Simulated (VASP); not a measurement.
Input of a VASP 6.6.1 run:

Contents of INCAR:

```
PREC = Accurate
ENCUT = 500
EDIFF = 1E-6
ISMEAR = -1
SIGMA = 0.05
LREAL = False
LASPH = True
NELM = 120
ALGO = Normal
ISIF = 2
LWAVE = False
LCHARG = False
GGA = PE
NBANDS = 12
GGA_COMPAT = False
```

KPOINTS

```
Automatic mesh
0
Gamma
  21 21 21
```

File POSCAR:

```
V
1.0
   -1.2687039406      1.2687039406      1.2687039406
    1.2687039406     -1.2687039406      1.2687039406
    1.2687039406      1.2687039406     -1.2687039406
V
1
Direct
    0.0000000000      0.0000000000      0.0000000000
```

Potentials or basis: VASP PAW PBE potentials, release 64 (V_sv).

Run with:

```sh
$ cat potpaw_PBE.64/V_sv/POTCAR > POTCAR
$ mpirun -np 1 vasp_std > vasp.out
```

Question: Predict the band gap on the k mesh.

Answer: Zero (an odd number of electrons rules out a gap without spin polarisation).

Question: Estimate the pressure.

Answer: 225.2 GPa.

Caveat: the cell stands under pressure.

Time and hardware: the PBE single point behind this took 12 s on one MPI rank of Intel Xeon 8481C. The host was shared with other jobs.
